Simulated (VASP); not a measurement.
Set up this calculation in VASP 6.6.1, as the native input.

```yaml
Task: relaxation of the atoms
Functional: PBE
Potentials_or_basis: VASP PAW PBE potentials, release 64 (W_sv, F)
Cutoff: 520 eV
k_mesh: 4 × 4 × 1
Occupations: gaussian, width 0.1 eV
Spin: no spin polarisation
Dipole_correction: yes
Atoms_held_fixed_from_0: "[0, 1, 2, 3, 4, 5, 6, 7, 8, 9, 10, 11, 12, 13, 14, 15]"
Further_INCAR_settings: LREAL = Auto; ALGO = Normal; EDIFF = 1e-06; IBRION = 2; EDIFFG = -0.025; NSW = 36
Atoms_held_along_some_axes_from_0: atom 16 along a and b
```

The structure of W16F lies in POSCAR:

```
W16F
1.0
    6.3673983413      0.0000000000      0.0000000000
    0.0000000000      6.3673983413      0.0000000000
    0.0000000000      0.0000000000     20.1425775532
W F
16 1
Selective dynamics
Direct
    0.2500000000      0.2500000000      0.1985843167  F F F
    0.2500000000      0.7500000000      0.1985843167  F F F
    0.7500000000      0.2500000000      0.1985843167  F F F
    0.7500000000      0.7500000000      0.1985843167  F F F
    0.0000000000      0.0000000000      0.2776134073  F F F
    0.0000000000      0.5000000000      0.2776134073  F F F
    0.5000000000      0.0000000000      0.2776134073  F F F
    0.5000000000      0.5000000000      0.2776134073  F F F
    0.2500000000      0.2500000000      0.3599451795  F F F
    0.2500000000      0.7500000000      0.3599451795  F F F
    0.7500000000      0.2500000000      0.3599451795  F F F
    0.7500000000      0.7500000000      0.3599451795  F F F
    0.0000000000      0.0000000000      0.4290700895  F F F
    0.0000000000      0.5000000000      0.4290700895  F F F
    0.5000000000      0.0000000000      0.4290700895  F F F
    0.5000000000      0.5000000000      0.4290700895  F F F
    0.0625000000      0.0625000000      0.5204165577  F F T
```

One way to write it, as run:

INCAR

```
SYSTEM = W16F
ALGO = Normal
DIPOL = 0.5 0.5 0.328
EDIFF = 1E-6
EDIFFG = -0.025
ENCUT = 520
GGA = PE
IBRION = 2
IDIPOL = 3
ISIF = 2
ISMEAR = 0
KPAR = 4
LASPH = .TRUE.
LCHARG = .FALSE.
LDIPOL = .TRUE.
LREAL = Auto
LWAVE = .FALSE.
NELM = 60
NSW = 36
PREC = Accurate
SIGMA = 0.1
```

KPOINTS

```
k-points
0
G
  4 4 1
  0 0 0
```

Potentials or basis: VASP PAW PBE potentials, release 64 (W_sv, F).

Launch:

```console
$ cat potpaw_PBE.64/W_sv/POTCAR potpaw_PBE.64/F/POTCAR > POTCAR
$ mpirun -np 4 vasp_std > vasp.out
```

Results of the run:

The energy gained by relaxing is 0.2 meV/atom, the ionic steps are 3 and the band gap on the k mesh is zero (an odd number of electrons rules out a gap without spin polarisation).

Caveat: spin-orbit coupling is left out, which moves the levels of the heavy elements.

Run time: 14 min on 4 MPI ranks on Intel(R) Xeon(R) 6975P-C (Granite Rapids), with other jobs on the host, peak memory 1.1 GiB a rank.
